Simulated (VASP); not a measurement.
**Sn2Ge: single point with PBE**

Sn2Ge:

```
Sn Ge
1.0
     5.41539    0.00000    0.00000
    -2.70770    4.68987    0.00000
     0.00000    0.00000    3.01081
Sn Ge
2 1
Direct
  0.66667 0.33333 0.50000
  0.33333 0.66667 0.50000
  0.00000 0.00000 0.00000
```

The cell was generated, and may not be a known phase.

```yaml
Program: VASP 6.6.1
Task: single point
Functional: PBE
Potentials_or_basis: VASP PAW PBE potentials, release 64 (Sn_d, Ge_d)
Cutoff: 500 eV
k_mesh: 5 × 5 × 6
Occupations: gaussian, width 0.2 eV
Spin: no spin polarisation
Dipole_correction: no
Further_INCAR_settings: ALGO = Normal; EDIFF = 1e-06; NBANDS = 28
```

```yaml
Pressure: -0.1 GPa
Band_gap_on_the_k_mesh: zero (bands 21 and 22 overlap by 4.13 eV)
```

Stress tensor (GPa, compression positive):
```
 0.08  0.00  0.00
 0.00  0.08  0.00
 0.00  0.00 -0.53
```

Levels at points of the mesh, in eV from the Fermi level:
```csv
k point,band 19,band 20,band 21,band 22,band 23,band 24
"(0.00, 0.00, 0.00)",-2.71,-2.71,-2.60,-2.60,4.74,6.94
"(0.00, 0.00, 0.50)",-1.81,-1.32,-0.80,0.10,0.10,0.73
```

It took 25 s on 1 thread of Intel Xeon 8481C, on a shared host, peak memory 0.2 GiB.

Caveat: spin-orbit coupling is left out, which moves the levels of the heavy elements.
